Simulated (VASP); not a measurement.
# Hf (P6_3/mmc) in VASP: a series of runs

Hf is run at these levels: LDA; tasks: vibrations by perturbation theory.

Everything below comes from runs of VASP 6.6.1. Logs are shortened: lines on timing, memory, paths and dates and some standing lists are left out, and cuts for length are marked.

## (1) The cell of the first run

Symmetry: P6_3/mmc, No. 194, hexagonal system. Conventional cell: a = 2.820 Å, b = 2.820 Å, c = 4.629 Å, α = 90.00°, β = 90.00°, γ = 120.00°. Within 3.7 Å of Hf (site symmetry -6m2) lie 12 Hf at 2.82 to 2.83 Å.

## (2) Vibrations by perturbation theory, LDA

Contents of INCAR:

```
SYSTEM = Hf
PREC = Accurate
ENCUT = 520
EDIFF = 1E-8
ISMEAR = 0
SIGMA = 0.1
LREAL = .False.
LASPH = .True.
NELM = 100
ALGO = Normal
ISIF = 2
LWAVE = .False.
LCHARG = .False.
GGA = CA
IBRION = 8
NSW = 1
```

Contents of KPOINTS:

```
Automatic mesh
0
Gamma
  16 16 10
  0 0 0
```

Contents of POSCAR:

```
Hf
1.0
    2.8196497826      0.0000000000      0.0000000000
   -1.4098248913      2.4418883415      0.0000000000
    0.0000000000      0.0000000000      4.6292342528
Hf
2
Direct
    0.3333333333      0.6666666667      0.2500000000
    0.6666666667      0.3333333333      0.7500000000
```

Potentials or basis: VASP PAW LDA potentials, release 64 (Hf_pv).

On the command line:

```
> cat potpaw_LDA.64/Hf_pv/POTCAR > POTCAR
> mpirun -np 1 vasp_std > vasp.out
```

OUTCAR:

```text
SYSTEM = Hf
   PREC = Accurate
   ENCUT = 520
   EDIFF = 1E-8
   ISMEAR = 0
   LREAL = .False.
   LASPH = .True.
   NELM = 100
   ISIF = 2
   GGA = CA
   IBRION = 8
   NSW = 1

 ion  position               nearest neighbor table
   1  0.333  0.667  0.250-   2 2.83   2 2.83   2 2.83   2 2.83   2 2.83   2 2.83
   2  0.667  0.333  0.750-   1 2.83   1 2.83   1 2.83   1 2.83   1 2.83   1 2.83

  LATTYP: Found a hexagonal cell.
 ALAT       =     2.8196497826
 C/A-ratio  =     1.6417763232

  Lattice vectors:

 A1 = (   2.8196497826,   0.0000000000,   0.0000000000)
 A2 = (  -1.4098248913,   2.4418883415,   0.0000000000)
 A3 = (   0.0000000000,   0.0000000000,   4.6292342528)

Analysis of symmetry for initial positions (statically):
=====================================================================
 Subroutine PRICEL returns:
 Original cell was already a primitive cell.

 Routine SETGRP: Setting up the symmetry group for a
 hexagonal supercell.

 Subroutine GETGRP returns: Found 24 space group operations
 (whereof 12 operations were pure point group operations)
 out of a pool of 24 trial point group operations.

The static configuration has the point symmetry D_3d.
 The point group associated with its full space group is D_6h.

Analysis of symmetry for dynamics (positions and initial velocities):
=====================================================================
 Subroutine PRICEL returns:
 Original cell was already a primitive cell.

 Routine SETGRP: Setting up the symmetry group for a
 hexagonal supercell.

 Subroutine GETGRP returns: Found 24 space group operations
 (whereof 12 operations were pure point group operations)
 out of a pool of 24 trial point group operations.

The dynamic configuration has the point symmetry D_3d.
 The point group associated with its full space group is D_6h.

 Subroutine INISYM returns: Found 24 space group operations
 (whereof 12 operations are pure point group operations),
 and found     1 'primitive' translations

----------------------------------------------------------------------------------------

                                     Primitive cell

  volume of cell :      31.8735

  direct lattice vectors                    reciprocal lattice vectors
     2.819649783  0.000000000  0.000000000     0.354653974  0.204759567  0.000000000
    -1.409824891  2.441888341  0.000000000     0.000000000  0.409519134  0.000000000
     0.000000000  0.000000000  4.629234253     0.000000000  0.000000000  0.216018448

  length of vectors
     2.819649783  2.819649783  4.629234253     0.409519134  0.409519134  0.216018448

  position of ions in fractional coordinates (direct lattice)
     0.333333333  0.666666667  0.250000000
     0.666666667  0.333333333  0.750000000

  ion indices of the primitive-cell ions
   primitive index   ion index
                 1           1
                 2           2

----------------------------------------------------------------------------------------

 KPOINTS: Automatic mesh

Automatic generation of k-mesh.
 Grid dimensions read from file:
 generate k-points for:   16   16   10

 Generating k-lattice:

  Cartesian coordinates                     Fractional coordinates (reciprocal lattice)
     0.022165873  0.012797473  0.000000000     0.062500000  0.000000000  0.000000000
     0.000000000  0.025594946  0.000000000     0.000000000  0.062500000  0.000000000
     0.000000000  0.000000000  0.021601845     0.000000000  0.000000000  0.100000000

  Length of vectors
     0.025594946  0.025594946  0.021601845

[... 95 lines left out ...]

 Free energy of the ion-electron system (eV)
  ---------------------------------------------------
  ext. energy  EPLUGINS =         0.00000000
  ---------------------------------------------------
  free energy    TOTEN  =       -20.12383071 eV

  energy without entropy =      -20.11562387  energy(sigma->0) =      -20.11972729

 E-fermi :   7.4827     XC(G=0): -13.1083

 val. band max:        7.4799858401   @ k =   0.2500   0.2500   0.0000
 cond. band min:       7.4946755329   @ k =   0.1875   0.1250   0.3000
 fundamental gap:      0.0146896928
 Fermi energy:         7.4826865639

 k-point     1 :       0.0000    0.0000    0.0000
  band No.  band energies     occupation
      1     -23.7223      2.00000
      2     -21.5975      2.00000
      3     -21.5975      2.00000
      4     -21.3564      2.00000
      5     -21.3060      2.00000
      6     -21.3060      2.00000
      7      -0.7699      2.00000
      8       2.5592      2.00000
      9       8.4665      0.00000
     10       8.6463      0.00000
     11       8.6463      0.00000
     12       9.7671      0.00000
     13       9.7671      0.00000
     14       9.8005      0.00000
[... 377 lines left out ...]
      1     -23.0374      2.00000
      2     -22.8686      2.00000
      3     -22.8662      2.00000
      4     -22.2076      2.00000
      5     -21.8629      2.00000
      6     -21.7687      2.00000
      7       3.9740      2.00000
      8       4.5824      2.00000
      9       5.0779      2.00000
     10       6.0676      2.00000
     11       7.6344      0.03196
     12       8.7100      0.00000
     13       9.2693      0.00000
     14      12.0484      0.00000

 [... further k-points ...]

------------------------ aborting loop because EDIFF is reached ----------------------------------------

  FORCE on cell =-STRESS in cart. coord.  units (eV):
  Direction    XX          YY          ZZ          XY          YZ          ZX
  --------------------------------------------------------------------------------------
  -------------------------------------------------------------------------------------
  Total        9.9594994      9.9594994      9.9903274      0.0000000     -0.0000000      0.0000000
  in kB      500.6312566    500.6312566    502.1808802      0.0000000     -0.0000000      0.0000000
  external PRESSURE =     501.1477978 kB  Pullay stress =       0.0000000 kB

 VOLUME and BASIS-vectors are now :
 -----------------------------------------------------------------------------
  energy-cutoff  :      520.00
  volume of cell :       31.87
      direct lattice vectors                 reciprocal lattice vectors
     2.819649783  0.000000000  0.000000000     0.354653974  0.204759567  0.000000000
    -1.409824891  2.441888341  0.000000000     0.000000000  0.409519134  0.000000000
     0.000000000  0.000000000  4.629234253     0.000000000  0.000000000  0.216018448

 POSITION                                       TOTAL-FORCE (eV/Angst)
 -----------------------------------------------------------------------------------
     -0.00000      1.62793      1.15731        -0.000000      0.000000      0.000000
      1.40982      0.81396      3.47193         0.000000     -0.000000      0.000000
 -----------------------------------------------------------------------------------
    total drift:                               -0.000000      0.000000     -0.000000

  FREE ENERGIE OF THE ION-ELECTRON SYSTEM (eV)
  ---------------------------------------------------
  free  energy   TOTEN  =       -20.1238307117 eV

  energy  without entropy=      -20.1156238657  energy(sigma->0) =      -20.11972729

[... ionic steps 2 to 3 ...]

--------------------------------------- Ionic step        4  -------------------------------------------

------------------------ aborting loop because EDIFF is reached ----------------------------------------

[... ionic steps 5 to 5 ...]

--------------------------------------- Ionic step        6  -------------------------------------------

 Free energy of the ion-electron system (eV)
  ---------------------------------------------------
  ---------------------------------------------------
  free energy    TOTEN  =        -0.24632871 eV

  energy without entropy =       -0.24632871

------------------------ aborting loop because EDIFF is reached ----------------------------------------

 INTERNAL STRAIN TENSOR  FOR ION    1  DIRECTION 3   (eV/Angst):
 -----------------------------------------------------------------------------
     0.08644  0.00000  0.00000
    -0.00000  0.08644  0.00000
     0.00000 -0.00000 -0.14796

 INTERNAL STRAIN TENSOR FOR ION    2 for displacements in x,y,z  (eV/Angst):
          X           Y           Z          XY          YZ          ZX
  --------------------------------------------------------------------------------
  x     0.00000     0.00000     0.00000     3.53064     0.00000     0.00000
  y     3.53064    -3.53064     0.00000     0.00000     0.00000     0.00000
  z    -0.00000    -0.00000     0.00000     0.00000     0.00000     0.00000

 SECOND DERIVATIVES (NOT SYMMETRIZED)
 ------------------------------------
               1X          1Y          1Z          2X          2Y          2Z
  1X    -0.260890    0.000000    0.000000    0.260890    0.000000    0.000000
  1Y     0.000000   -0.260890    0.000000    0.000000    0.260890    0.000000
  1Z     0.000000    0.000000  -15.783836    0.000000    0.000000   15.783836
  2X     0.260890    0.000000    0.000000   -0.260890    0.000000    0.000000
  2Y     0.000000    0.260890    0.000000    0.000000   -0.260890    0.000000
  2Z     0.000000    0.000000   15.783836    0.000000    0.000000  -15.783836

 Eigenvectors and eigenvalues of the dynamical matrix
 ----------------------------------------------------

   1 f  =    6.574535 THz    41.309024 2PiTHz  219.302892 cm-1    27.190081 meV
             X         Y         Z           dx          dy          dz
     -0.000000  1.627926  1.157309     0.000000    0.000000   -0.707107
      1.409825  0.813963  3.471926     0.000000    0.000000    0.707107
[... 16 lines left out ...]
   5 f  =    0.000000 THz     0.000000 2PiTHz    0.000000 cm-1     0.000000 meV
             X         Y         Z           dx          dy          dz
     -0.000000  1.627926  1.157309     0.000000    0.000000    0.707107
      1.409825  0.813963  3.471926     0.000000    0.000000    0.707107

   6 f/i=    0.000000 THz     0.000000 2PiTHz    0.000000 cm-1     0.000000 meV
             X         Y         Z           dx          dy          dz
     -0.000000  1.627926  1.157309    -0.345405   -0.617005    0.000000
      1.409825  0.813963  3.471926    -0.345405   -0.617005    0.000000

--------------------------------------------------------------------------------------------------------

 ELASTIC MODULI CONTR FROM IONIC RELAXATION (kBar)
 Direction    XX          YY          ZZ          XY          YZ          ZX
 --------------------------------------------------------------------------------
 XX       -2401.7714   2401.7714      0.0000      0.0000      0.0000      0.0000
 YY        2401.7714  -2401.7714      0.0000     -0.0000     -0.0000      0.0000
 ZZ           0.0000      0.0000      0.0000      0.0000      0.0000      0.0000
 XY           0.0000     -0.0000      0.0000  -2401.7714      0.0000      0.0000
 YZ           0.0000     -0.0000      0.0000      0.0000     -0.0000      0.0000
 ZX           0.0000      0.0000      0.0000      0.0000      0.0000      0.0000
 --------------------------------------------------------------------------------
```

Wall time 20 min (1 thread of Intel Xeon Platinum 8259CL at 2.50GHz (Skylake/Cascade Lake), shared host); peak memory 0.72 GiB.

What came out:

- Highest phonon frequency at Γ: 219 cm⁻¹

Phonon frequencies in cm⁻¹ (negative: imaginary):
| q point | frequencies |
| --- | --- |
| (0.000, 0.000, 0.000) | 0 0 0 28 28 219 |

Caveat: the cell stands under pressure or tension, which shifts response properties; spin-orbit coupling is left out, which moves the levels of the heavy elements.

(Continued in part 2 of 2.)
